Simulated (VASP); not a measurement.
# CdSb2O4 (I4/m) in VASP: single point with PBE

Aim: the single point of CdSb2O4 with PBE.

All numbers are computed with VASP 6.6.1; they aren't measurements. Logs are shortened: lines on timing, memory, paths and dates and some standing lists are left out, and cuts for length are marked.

## Step 1: The cell of the first run

The structure is tetragonal, space group I4/m (No. 87). The conventional cell has a = 6.517 Å, b = 6.517 Å, c = 6.405 Å, α = 90.00°, β = 90.00°, γ = 90.00°. Cd (site symmetry 4/m) has 4 O at 2.23 Å within 2.9 Å. Within 3.0 Å of Sb (site symmetry -4) lie 4 O at 2.24 Å. O (site symmetry m) has 1 Cd at 2.23 Å and 2 Sb at 2.24 Å within 2.9 Å.

The cell was generated, and may not be a known phase.

## Step 2: Single point, PBE

The input, INCAR:

```
PREC = Accurate
ENCUT = 600
EDIFF = 1E-6
ISMEAR = 0
SIGMA = 0.15
LREAL = F
LASPH = T
NELM = 120
ALGO = Normal
ISIF = 2
LWAVE = F
LCHARG = T
GGA = PE
LELF = T
LVHAR = T
NBANDS = 32
GGA_COMPAT = F
```

The input, KPOINTS:

```
Automatic mesh
0
Gamma
  3 3 3
```

The input, POSCAR:

```
CdSb2O4
1.0
   -3.2585751850      3.2585751850      3.2025788003
    3.2585751850     -3.2585751850      3.2025788003
    3.2585751850      3.2585751850     -3.2025788003
Cd Sb O
1 2 4
Direct
    0.5000000000      0.5000000000      0.0000000000
    0.2500000000      0.7500000000      0.5000000000
    0.7500000000      0.2500000000      0.5000000000
    0.8091922588      0.3542918756      0.1634841343
    0.6457081244      0.8091922588      0.4549003832
    0.3542918756      0.1908077412      0.5450996168
    0.1908077412      0.6457081244      0.8365158657
```

Potentials or basis: VASP PAW PBE potentials, release 64 (Cd, Sb, O).

Started as:

```bash
cat potpaw_PBE.64/Cd/POTCAR potpaw_PBE.64/Sb/POTCAR potpaw_PBE.64/O/POTCAR > POTCAR
mpirun -np 1 vasp_std > vasp.out
```

OUTCAR:

```text
PREC = Accurate
   ENCUT = 600
   EDIFF = 1E-6
   ISMEAR = 0
   LREAL = F
   LASPH = T
   NELM = 120
   ISIF = 2
   GGA = PE

 ion  position               nearest neighbor table
   1  0.500  0.500  0.000-   4 2.23   7 2.23   6 2.23   5 2.23   2 3.63   3 3.63   2 3.63   3 3.63
                             2 3.63   3 3.63   2 3.63   3 3.63
   2  0.250  0.750  0.500-   6 2.24   5 2.24   4 2.24   7 2.24   3 3.20   3 3.20   1 3.63   1 3.63
                             1 3.63   1 3.63
   3  0.750  0.250  0.500-   5 2.24   6 2.24   7 2.24   4 2.24   2 3.20   2 3.20   1 3.63   1 3.63
                             1 3.63   1 3.63
   4  0.809  0.354  0.163-   1 2.23   2 2.24   3 2.24
   5  0.646  0.809  0.455-   1 2.23   3 2.24   2 2.24
   6  0.354  0.191  0.545-   1 2.23   2 2.24   3 2.24
   7  0.191  0.646  0.837-   1 2.23   3 2.24   2 2.24

  LATTYP: Found a body centered tetragonal cell.
 ALAT       =     6.5171503700
 C/A-ratio  =     0.9828156843

  Lattice vectors:

 A1 = (  -3.2585751850,   3.2585751850,   3.2025788003)
 A2 = (   3.2585751850,  -3.2585751850,   3.2025788003)
 A3 = (   3.2585751850,   3.2585751850,  -3.2025788003)

Analysis of symmetry for initial positions (statically):
=====================================================================
 Subroutine PRICEL returns:
 Original cell was already a primitive cell.

 Routine SETGRP: Setting up the symmetry group for a
 body centered tetragonal supercell.

 Subroutine GETGRP returns: Found  8 space group operations
 (whereof  8 operations were pure point group operations)
 out of a pool of 16 trial point group operations.

The static configuration has the point symmetry C_4h.

Analysis of symmetry for dynamics (positions and initial velocities):
=====================================================================
 Subroutine PRICEL returns:
 Original cell was already a primitive cell.

 Routine SETGRP: Setting up the symmetry group for a
 body centered tetragonal supercell.

 Subroutine GETGRP returns: Found  8 space group operations
 (whereof  8 operations were pure point group operations)
 out of a pool of 16 trial point group operations.

The dynamic configuration has the point symmetry C_4h.

 Subroutine INISYM returns: Found  8 space group operations
 (whereof  8 operations are pure point group operations),
 and found     1 'primitive' translations

----------------------------------------------------------------------------------------

                                     Primitive cell

  volume of cell :     136.0239

  direct lattice vectors                    reciprocal lattice vectors
    -3.258575185  3.258575185  3.202578800     0.000000000  0.153441296  0.156124183
     3.258575185 -3.258575185  3.202578800     0.153441296  0.000000000  0.156124183
     3.258575185  3.258575185 -3.202578800     0.153441296  0.153441296  0.000000000

  length of vectors
     5.611874504  5.611874504  5.611874504     0.218904070  0.218904070  0.216998762

  position of ions in fractional coordinates (direct lattice)
     0.500000000  0.500000000  0.000000000
     0.250000000  0.750000000  0.500000000
     0.750000000  0.250000000  0.500000000
     0.809192259  0.354291876  0.163484134
     0.645708124  0.809192259  0.454900383
     0.354291876  0.190807741  0.545099617
     0.190807741  0.645708124  0.836515866

  ion indices of the primitive-cell ions
   primitive index   ion index
                 1           1
                 2           2
                 3           3
                 4           4
                 5           5
                 6           6
                 7           7

----------------------------------------------------------------------------------------

 KPOINTS: Automatic mesh

Automatic generation of k-mesh.
 Grid dimensions read from file:
 generate k-points for:    3    3    3

 Generating k-lattice:

  Cartesian coordinates                     Fractional coordinates (reciprocal lattice)
     0.000000000  0.051147099  0.052041394     0.333333333  0.000000000  0.000000000
     0.051147099  0.000000000  0.052041394     0.000000000  0.333333333  0.000000000
     0.051147099  0.051147099  0.000000000     0.000000000  0.000000000  0.333333333

  Length of vectors
     0.072968023  0.072968023  0.072332921

  Shift w.r.t. Gamma in fractional coordinates (k-lattice)
     0.000000000  0.000000000  0.000000000

 Subroutine IBZKPT returns following result:
 ===========================================

 Found      6 irreducible k-points:

 Following reciprocal coordinates:
            Coordinates               Weight
  0.000000  0.000000  0.000000      1.000000
  0.333333 -0.000000  0.000000      8.000000
  0.333333  0.333333  0.000000      8.000000
 -0.333333  0.333333  0.000000      4.000000
 -0.333333  0.333333  0.333333      4.000000
 -0.333333 -0.333333  0.333333      2.000000
   k-points           NKPTS =      6   k-points in BZ     NKDIM =      6   number of bands    NBANDS=     32
   number of dos      NEDOS =    301   number of ions     NIONS =      7
   total plane-waves  NPLWV = 110592
   dimension x,y,z NGX =    48 NGY =   48 NGZ =   48
   dimension x,y,z NGXF=    96 NGYF=   96 NGZF=   96
   ions per type =               1   2   4
   NGX,Y,Z   is equivalent  to a cutoff of  14.22, 14.22, 14.22 a.u.
   NGXF,Y,Z  is equivalent  to a cutoff of  28.44, 28.44, 28.44 a.u.
 SYSTEM =  unknown system
   PREC   = accura    normal or accurate (medium, high low for compatibility)
   ISTART =      0    job   : 0-new  1-cont  2-samecut
   ICHARG =      2    charge: 1-file 2-atom 10-const
   ISPIN  =      1    spin polarized calculation?
   LNONCOLLINEAR =      F non collinear calculations
   LSORBIT =      F    spin-orbit coupling
   LASPH  =      T    aspherical Exc in radial PAW
   ENCUT  =  600.0 eV  44.10 Ry    6.64 a.u.  11.21 11.21 11.21*2*pi/ulx,y,z
   NELM   =    120;   NELMIN=  2; NELMDL= -5     # of ELM steps
   EDIFF  = 0.1E-05   stopping-criterion for ELM
   LREAL  =      F    real-space projection
   EDIFFG = 0.1E-04   stopping-criterion for IOM
   NSW    =      0    number of steps for IOM
   IBRION =     -1    ionic relax: 0-MD 1-quasi-New 2-CG
   NFREE  =      0    steps in history (QN), initial steepest desc. (CG)
   ISIF   =      2    stress and relaxation
   ISYM   =      2    0-nonsym 1-usesym 2-fastsym
   POTIM  = 0.5000    time-step for ionic-motion
   TEBEG  =    0.0;   TEEND  =   0.0 temperature during run
   PSTRESS=    0.0 pullay stress
   NELECT =      46.0000    total number of electrons
   NUPDOWN=      -1.0000    fix difference up-down
   EMIN   =  10.00;   EMAX   =-10.00  energy-range for DOS
   EFERMI =   0.00;   METHOD = LEGACY
   ISMEAR =     0;   SIGMA  =   0.15  broadening in eV -4-tet -1-fermi 0-gaus
   EFERMI_NEDOS =   21; number of points for ismear=-14 and -15
   IALGO  =     38    algorithm
   IMIX   =      4    mixing-type and parameters
     AMIX     =   0.40;   BMIX     =  1.00
     AMIX_MAG =   1.60;   BMIX_MAG =  1.00
  volume/ion in A,a.u.               =      19.43       131.13
  Fermi-wavevector in a.u.,A,eV,Ry     =   1.140571  2.155367 17.699850  1.300902
  Thomas-Fermi vector in A             =   2.277273
   LORBIT       =      0    0 simple, 1 ext, 2 COOP (PROOUT), +10 PAW based schemes
   GGA     = PE    functional components
   LHFCALC =     F    Hartree Fock is set to
   AEXX    =    0.0000 exact exchange contribution
   IVDW    =     0    specifies the selected vdW correction
   LEPSILON=     F    determine dielectric tensor
   LRPA    =     F    only Hartree local field effects (RPA)
 non-spin polarized calculation
 Gauss-broadening in eV      SIGMA  =   0.15
  energy-cutoff  :      600.00
  volume of cell :      136.02
 maximum number of plane-waves:      4553
 NGX is ok and might be reduce to    48

 number of electron      46.0000003 magnetization

 Free energy of the ion-electron system (eV)
  ---------------------------------------------------
  ext. energy  EPLUGINS =         0.00000000
  ---------------------------------------------------
  free energy    TOTEN  =       -33.89161016 eV

  energy without entropy =      -33.89160932  energy(sigma->0) =      -33.89160974

 E-fermi :   3.8529     XC(G=0):  -9.0065

 val. band max:        3.3596548211   @ k =  -0.3333   0.3333   0.0000
 cond. band min:       4.3501950451   @ k =   0.3333   0.3333   0.0000
 fundamental gap:      0.9905402241
 Fermi energy:         3.8528588213

 k-point     1 :       0.0000    0.0000    0.0000
  band No.  band energies     occupation
      1     -15.2287      2.00000
      2     -14.4540      2.00000
      3     -14.1613      2.00000
      4     -14.1613      2.00000
      5      -5.5330      2.00000
      6      -5.4425      2.00000
[... 24 lines left out ...]
     31      10.1546      0.00000
     32      11.3717      0.00000

 k-point     2 :       0.3333   -0.0000    0.0000
  band No.  band energies     occupation
      1     -15.0076      2.00000
      2     -14.5894      2.00000
      3     -14.2541      2.00000
      4     -14.1980      2.00000
      5      -5.8826      2.00000
      6      -5.5134      2.00000
[... 24 lines left out ...]
     31       8.6050      0.00000
     32      11.2876      0.00000

 k-point     3 :       0.3333    0.3333    0.0000
  band No.  band energies     occupation
      1     -14.8245      2.00000
      2     -14.6795      2.00000
      3     -14.3441      2.00000
      4     -14.2233      2.00000
      5      -5.8269      2.00000
      6      -5.6947      2.00000
[... 24 lines left out ...]
     31       8.5540      0.00000
     32      11.1276      0.00000

 k-point     4 :      -0.3333    0.3333    0.0000
  band No.  band energies     occupation
      1     -15.0487      2.00000
      2     -14.4671      2.00000
      3     -14.3334      2.00000
      4     -14.1980      2.00000
      5      -5.8931      2.00000
      6      -5.3723      2.00000
[... 24 lines left out ...]
     31       9.3722      0.00000
     32      10.5105      0.00000

 k-point     5 :      -0.3333    0.3333    0.3333
  band No.  band energies     occupation
      1     -14.9272      2.00000
      2     -14.5937      2.00000
      3     -14.2899      2.00000
      4     -14.2361      2.00000
      5      -6.0239      2.00000
      6      -5.8999      2.00000
[... 24 lines left out ...]
     31       8.8202      0.00000
     32      10.9280      0.00000

 k-point     6 :      -0.3333   -0.3333    0.3333
  band No.  band energies     occupation
      1     -14.8214      2.00000
      2     -14.7459      2.00000
      3     -14.2410      2.00000
      4     -14.2410      2.00000
      5      -6.1289      2.00000
      6      -5.8518      2.00000
[... 24 lines left out ...]
     31       8.3776      0.00000
     32      11.9653      0.00000

------------------------ aborting loop because EDIFF is reached ----------------------------------------

  FORCE on cell =-STRESS in cart. coord.  units (eV):
  Direction    XX          YY          ZZ          XY          YZ          ZX
  --------------------------------------------------------------------------------------
  -------------------------------------------------------------------------------------
  Total       -0.3595119     -0.3595119     -0.4380735      0.0000000      0.0000000     -0.0000000
  in kB       -4.2345621     -4.2345621     -5.1599117      0.0000005      0.0000000     -0.0000000
  external PRESSURE =      -4.5430120 kB  Pullay stress =       0.0000000 kB

 VOLUME and BASIS-vectors are now :
 -----------------------------------------------------------------------------
  energy-cutoff  :      600.00
  volume of cell :      136.02
      direct lattice vectors                 reciprocal lattice vectors
    -3.258575185  3.258575185  3.202578800     0.000000000  0.153441296  0.156124183
     3.258575185 -3.258575185  3.202578800     0.153441296  0.000000000  0.156124183
     3.258575185  3.258575185 -3.202578800     0.153441296  0.153441296  0.000000000

 POSITION                                       TOTAL-FORCE (eV/Angst)
 -----------------------------------------------------------------------------------
      0.00000      0.00000      3.20258        -0.000000     -0.000000     -0.000000
      3.25858     -0.00000      1.60129        -0.000000     -0.000000      0.000000
     -0.00000      3.25858      1.60129        -0.000000     -0.000000     -0.000000
     -0.94960      2.01505      3.20258         0.037818      0.136930      0.000000
      2.01505      0.94960      3.20258         0.136930     -0.037818     -0.000000
      1.24352      2.30897     -0.00000        -0.136930      0.037818     -0.000000
      4.20818      1.24352     -0.00000        -0.037818     -0.136930     -0.000000
 -----------------------------------------------------------------------------------
    total drift:                               -0.000000     -0.000000      0.000000

  FREE ENERGIE OF THE ION-ELECTRON SYSTEM (eV)
  ---------------------------------------------------
  free  energy   TOTEN  =       -33.8916101597 eV

  energy  without entropy=      -33.8916093165  energy(sigma->0) =      -33.89160974
```

It took 43 s on 1 thread of Intel Xeon 8481C, shared host; peak memory 0.33 GiB.

Results:

```
Free energy            : -33.8916 eV
Pressure               : -0.5 GPa
Largest force          : 0.142 eV/Å
Band gap on the k mesh : 0.99 eV (least direct gap 1.21 eV)
```

Forces on the atoms (eV/Å):
```
Cd   0.000  0.000  0.000
Sb   0.000  0.000  0.000
Sb   0.000  0.000  0.000
O    0.038  0.137  0.000
O    0.137 -0.038  0.000
O   -0.137  0.038  0.000
O   -0.038 -0.137  0.000
```

Levels at points of the mesh, in eV from the valence-band top:
```tsv
k point	band 21	band 22	band 23	band 24	band 25	band 26
(0.00, 0.00, 0.00)	-1.98	-1.55	-0.11	2.66	2.66	3.20
```

Caveat: the k points lie up to 0.46 Å⁻¹ apart; spin-orbit coupling is left out, which moves the levels of the heavy elements. A k mesh can miss the band edges.
